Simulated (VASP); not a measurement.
Input of a VASP 6.6.1 run:

File INCAR:

```
PREC     = Accurate       # precision mode
ENCUT    = 520            # plane-wave cutoff, eV
EDIFF    = 1E-6           # SCF threshold, eV
ISMEAR   = -1             # smearing method
SIGMA    = 0.0853         # smearing width, eV
LREAL    = Auto         
LASPH    = T              # aspherical terms in the spheres
NELM     = 60             # most SCF steps
ALGO     = Normal         # electronic algorithm
ISIF     = 2              # what is computed and relaxed
LWAVE    = F              # write WAVECAR
LCHARG   = F              # write CHGCAR
GGA      = PE             # functional
NBANDS   = 86             # bands
ISYM     = 0
```

File KPOINTS:

```
Automatic mesh
0
Gamma
  1 1 1
  0.25 0.25 0.25
```

The input POSCAR:

```
SiNi
1.0
    6.4002940000      0.0757740000      0.0022980000
    0.0757740000      6.4122190000      0.0415250000
    0.0022980000      0.0415250000      6.5625770000
Si Ni
10 10
Direct
    0.9998972450      0.5438702617      0.2652031395
    0.7529525374      0.7610131659      0.5145260228
    0.0471327140     -0.0472832087      0.8562276868
    0.8010208039      0.4505807486      0.8020231821
    0.4190611364      0.6624081677      0.3795502130
    0.2272266443      0.1902582686      0.2589390355
    0.1867623026      0.6437523294      0.7165648502
    0.3850512354      0.1996737673      0.6500470317
    0.6617812735      0.2995752414      0.1319718404
    0.5901153132      0.7829855149     -0.0249968204
    0.2336574829      0.7371244673      0.0964075487
    0.1509847601      0.8858291213      0.4348695616
    0.6539329539      0.4136944654      0.4558548569
    0.7221372404      1.0781253801      0.7582595027
    0.8916581066      0.8728614602      0.1482879969
    1.0491778168      0.3356489047      0.5735657149
    0.4093322477      0.0800728428      1.0042782477
    0.5487514132      0.0137397929      0.3744575377
    0.4550478431      0.4682250908      0.8832602274
    0.0910577358      0.3522267225     -0.0456518019
```

Potentials or basis: VASP PAW PBE potentials, release 64 (Si, Ni).

Launch:

```console
$ cat potpaw_PBE.64/Si/POTCAR potpaw_PBE.64/Ni/POTCAR > POTCAR
$ mpirun -np 1 vasp_std > vasp.out
```

(1) Predict the pressure.

(2) Estimate the largest force.

## Answers

(1) -5.0 GPa.

(2) 1.945 eV/Å.

Caveat: the k points lie up to 0.98 Å⁻¹ apart.

Time and hardware: the PBE single point behind this (20 atoms in its input) took 2.1 min of wall time on one MPI rank of AMD EPYC 7R43 (Zen 3). The host was shared, so the time is rough.
